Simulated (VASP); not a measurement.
BaTiO3:

```
Ba Ti O
1.0
     2.82737    1.63238    2.31839
    -2.82737    1.63238    2.31839
     0.00000   -3.26476    2.31839
Ba Ti O
1 1 3
Cartesian
  0.0000 0.0000 0.0000
  0.0000 0.0000 3.3698
  0.0000 1.6033 2.3988
  -1.3885 -0.8017 2.3988
  1.3885 -0.8017 2.3988
```

```yaml
Program: VASP 6.6.1
Task: relaxation of cell and atoms
Functional: r2SCAN
Potentials_or_basis: VASP PAW PBE potentials, release 64 (Ba_sv, Ti_sv, O)
Cutoff: 600 eV
k_mesh: 6 × 6 × 6
Occupations: fermi-dirac, width 0.02 eV
Spin: no spin polarisation
```

At the start: pressure 3.8 GPa; volume 12.84 Å³/atom.

Q: How do energy, volume and symmetry change on relaxing?

A: Over 11 steps the energy falls by 3.4 meV/atom and the volume is 13.14 Å³/atom (+2.3 %); space group R3m (No. 160, to 0.1 Å) before and after.

The path:
| step | energy change (eV) | largest force (eV/Å) | pressure (GPa) | volume (Å³) |
| --- | --- | --- | --- | --- |
| 1 | 0.0000 | 0.2542 | 3.77 | 64.20 |
| 2 | 0.0091 | 0.3087 | -4.27 | 67.05 |
| 3 | -0.0155 | 0.0907 | 0.03 | 65.44 |
| 4 | -0.0155 | 0.0912 | 0.10 | 65.41 |
| 5 | -0.0162 | 0.0628 | 0.09 | 65.48 |
| 6 | -0.0167 | 0.0408 | 0.07 | 65.58 |
| 7 | -0.0169 | 0.0300 | -0.07 | 65.66 |
| 8 | -0.0169 | 0.0239 | -0.15 | 65.71 |
| 9 | -0.0169 | 0.0248 | 0.21 | 65.62 |
| 10 | -0.0170 | 0.0010 | 0.04 | 65.66 |
| 11 | -0.0170 | 0.0010 | 0.00 | 65.68 |

Final structure:
```xyz
5
Lattice="2.8484 1.6445 2.3371 -2.8484 1.6445 2.3371 0.0000 -3.2890 2.3371" Properties=species:S:1:pos:R:3 pbc="T T T"
Ba    0.0000    0.0000    6.9938
Ti    0.0000    0.0000    3.3951
O     0.0000    1.6134    2.4245
O    -1.3973   -0.8067    2.4245
O     1.3973   -0.8067    2.4245
```

Caveat: the PAW data sets were made with another functional, which shifts forces and pressure a little.

Cost: the r2SCAN cell relaxation behind this (5 atoms in its input) took 15 min on one MPI rank of AMD EPYC 9R45 (Zen 5). The command was `mpirun -np 1 vasp_std > vasp.out`. The host was shared with other jobs.
